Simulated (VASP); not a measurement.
# Ba (P6/mmm) in VASP: notebook, part 2 of 2

VASP 6.6.1. Earlier steps stand in the parts before.

**4. Single point, PBEsol**

Input file INCAR:

```
  PREC = Accurate
  ENCUT = 520
  EDIFF = 1E-6
  ISMEAR = 0
  SIGMA = 0.15
  LREAL = False
  LASPH = True
  NELM = 60
  ALGO = Fast
  ISIF = 2
  LWAVE = False
  LCHARG = True
  GGA = PS
  LELF = True
  LVHAR = True
  NBANDS = 17
```

Input file KPOINTS:

```
regular mesh
0
Gamma
  9 9 14
```

Input file POSCAR:

```
Ba
1.0
    7.1932422879      0.0000000000      0.0000000000
   -3.5966211440      6.2295305569      0.0000000000
    0.0000000000      0.0000000000      3.6980088286
Ba
2
Direct
    0.3333333333      0.6666666667      0.5000000000
    0.6666666667      0.3333333333      0.5000000000
```

Potentials or basis: VASP PAW PBE potentials, release 64 (Ba_sv).

Launch:

```sh
cat potpaw_PBE.64/Ba_sv/POTCAR > POTCAR
mpirun -np 1 vasp_std > vasp.out
```

OUTCAR:

```text
PREC = Accurate
   ENCUT = 520
   EDIFF = 1E-6
   ISMEAR = 0
   LREAL = False
   LASPH = True
   NELM = 60
   ISIF = 2
   GGA = PS

 ion  position               nearest neighbor table
   1  0.333  0.667  0.500-   2 4.15   2 4.15   2 4.15
   2  0.667  0.333  0.500-   1 4.15   1 4.15   1 4.15

  LATTYP: Found a hexagonal cell.
 ALAT       =     7.1932422879
 C/A-ratio  =     0.5140948519

  Lattice vectors:

 A1 = (   7.1932422879,   0.0000000000,   0.0000000000)
 A2 = (  -3.5966211440,   6.2295305569,   0.0000000000)
 A3 = (   0.0000000000,   0.0000000000,   3.6980088286)

Analysis of symmetry for initial positions (statically):
=====================================================================
 Subroutine PRICEL returns:
 Original cell was already a primitive cell.

 Routine SETGRP: Setting up the symmetry group for a
 hexagonal supercell.

 Subroutine GETGRP returns: Found 24 space group operations
 (whereof 24 operations were pure point group operations)
 out of a pool of 24 trial point group operations.

The static configuration has the point symmetry D_6h.

Analysis of symmetry for dynamics (positions and initial velocities):
=====================================================================
 Subroutine PRICEL returns:
 Original cell was already a primitive cell.

 Routine SETGRP: Setting up the symmetry group for a
 hexagonal supercell.

 Subroutine GETGRP returns: Found 24 space group operations
 (whereof 24 operations were pure point group operations)
 out of a pool of 24 trial point group operations.

The dynamic configuration has the point symmetry D_6h.

 Subroutine INISYM returns: Found 24 space group operations
 (whereof 24 operations are pure point group operations),
 and found     1 'primitive' translations

----------------------------------------------------------------------------------------

[... 111 lines left out ...]
     AMIX     =   0.40;   BMIX     =  1.00
     AMIX_MAG =   1.60;   BMIX_MAG =  1.00
  volume/ion in A,a.u.               =      82.85       559.13
  Fermi-wavevector in a.u.,A,eV,Ry     =   0.809038  1.528860  8.905588  0.654542
  Thomas-Fermi vector in A             =   1.917955
   LORBIT       =      0    0 simple, 1 ext, 2 COOP (PROOUT), +10 PAW based schemes
   GGA     = PS    functional components
   LHFCALC =     F    Hartree Fock is set to
   AEXX    =    0.0000 exact exchange contribution
   IVDW    =     0    specifies the selected vdW correction
   LEPSILON=     F    determine dielectric tensor
   LRPA    =     F    only Hartree local field effects (RPA)
 non-spin polarized calculation
 RMM-DIIS sequential band-by-band and
 Gauss-broadening in eV      SIGMA  =   0.15
  energy-cutoff  :      520.00
  volume of cell :      165.71
 maximum number of plane-waves:      4502
 NGX is ok and might be reduce to    54

 number of electron      19.9999997 magnetization

 Free energy of the ion-electron system (eV)
  ---------------------------------------------------
  ext. energy  EPLUGINS =         0.00000000
  ---------------------------------------------------
  free energy    TOTEN  =        -2.72817693 eV

  energy without entropy =       -2.66283584  energy(sigma->0) =       -2.69550639

 E-fermi :   0.4558     XC(G=0):  -6.4348

 val. band max:        0.4544407309   @ k =   0.4444   0.1111   0.1429
 cond. band min:       0.4606657742   @ k =   0.3333   0.1111   0.3571
 fundamental gap:      0.0062250433
 Fermi energy:         0.4558435338

 k-point     1 :       0.0000    0.0000    0.0000
  band No.  band energies     occupation
      1     -28.7655      2.00000
      2     -28.7154      2.00000
      3     -14.0986      2.00000
      4     -14.0986      2.00000
      5     -13.7824      2.00000
      6     -13.7824      2.00000
[... 457 lines left out ...]
      4     -13.9361      2.00000
      5     -13.9361      2.00000
      6     -13.7344      2.00000
[... 9 lines left out ...]
     16       2.1468      0.00000
     17       3.9049      0.00000

 [... further k-points ...]

------------------------ aborting loop because EDIFF is reached ----------------------------------------

  FORCE on cell =-STRESS in cart. coord.  units (eV):
  Direction    XX          YY          ZZ          XY          YZ          ZX
  --------------------------------------------------------------------------------------
  -------------------------------------------------------------------------------------
  Total       -0.5388078     -0.5388078      1.0674659      0.0000000     -0.0000000     -0.0000000
  in kB       -5.2095051     -5.2095051     10.3208777      0.0000000     -0.0000000     -0.0000000
  external PRESSURE =      -0.0327108 kB  Pullay stress =       0.0000000 kB

 VOLUME and BASIS-vectors are now :
 -----------------------------------------------------------------------------
  energy-cutoff  :      520.00
  volume of cell :      165.71
      direct lattice vectors                 reciprocal lattice vectors
     7.193242288  0.000000000  0.000000000     0.139019368  0.080262870  0.000000000
    -3.596621144  6.229530557  0.000000000     0.000000000  0.160525740  0.000000000
     0.000000000  0.000000000  3.698008829     0.000000000  0.000000000  0.270415796

 POSITION                                       TOTAL-FORCE (eV/Angst)
 -----------------------------------------------------------------------------------
     -0.00000      4.15302      1.84900        -0.000000     -0.000000      0.000000
      3.59662      2.07651      1.84900         0.000000      0.000000      0.000000
 -----------------------------------------------------------------------------------
    total drift:                               -0.000000      0.000000     -0.000000

  FREE ENERGIE OF THE ION-ELECTRON SYSTEM (eV)
  ---------------------------------------------------
  free  energy   TOTEN  =        -2.7281769310 eV

  energy  without entropy=       -2.6628358390  energy(sigma->0) =       -2.69550639
```

stdout:

```text
POSCAR found type information on POSCAR Ba
 POSCAR found :  1 types and       2 ions
 scaLAPACK will be used
 -----------------------------------------------------------------------------
|                                                                             |
|                                                                             |
|     You enforced a specific xc type in the INCAR file but a different       |
|     I HOPE YOU KNOW WHAT YOU ARE DOING!                                     |
|                                                                             |
 -----------------------------------------------------------------------------

 LDA part: xc-table for (Slater+PW92), standard interpolation
 POSCAR, INCAR and KPOINTS ok, starting setup
 FFT: planning ... GRIDC
 FFT: planning ... GRID_SOFT
 FFT: planning ... GRID
 WAVECAR not read
 entering main loop
WARNING in EDDRMM: call to ZHEGV failed, returncode =   6  3      9
WARNING in EDDRMM: call to ZHEGV failed, returncode =   8  4     17
WARNING in EDDRMM: call to ZHEGV failed, returncode =   8  4     13
```

Wall time 9.8 min (1 thread of Oxide Virtual Turin-like, shared host); peak memory 0.38 GiB.

Results:

* Free energy: -2.7282 eV
* Pressure: 0.0 GPa
* Band gap on the k mesh: zero (bands 10 and 11 overlap by 0.88 eV)

Stress tensor (GPa, compression positive):
```
-0.52  0.00  0.00
 0.00 -0.52  0.00
 0.00  0.00  1.03
```

Levels at points of the mesh, in eV from the Fermi level:
```tsv
k point	band 8	band 9	band 10	band 11	band 12	band 13
(0.00, 0.00, 0.00)	-13.70	-2.20	0.04	0.05	0.69	0.69
(0.00, 0.00, 0.50)	-14.10	-0.33	-0.33	0.15	1.15	1.15
```

Caveat: the PAW data sets were made with another functional, which shifts forces and pressure a little; spin-orbit coupling is left out, which moves the levels of the heavy elements.

**5. Summary**

| cell | gap on the mesh (eV) | pressure (GPa) |
| --- | --- | --- |
| a = 7.386, b = 7.386, c = 3.508 Å, angles 90.0, 90.0, 120.0°, 2 atoms | none | 0.3 |
| a = 6.584, b = 6.584, c = 4.415 Å, angles 90.0, 90.0, 120.0°, 2 atoms | none | -0.2 |
| a = 7.193, b = 7.193, c = 3.698 Å, angles 90.0, 90.0, 120.0°, 2 atoms | none | 0.0 |

Alike in all rows: task single point; level PBEsol; potentials or basis VASP PAW PBE potentials, release 64 (Ba_sv); no spin polarisation; k mesh 9 × 9 × 14; cutoff (eV) 520; smearing gaussian 0.15 eV.

Caveats: the PAW data sets were made with another functional, which shifts forces and pressure a little; spin-orbit coupling is left out, which moves the levels of the heavy elements.

Absolute energies hang on the potentials; compare differences alone.
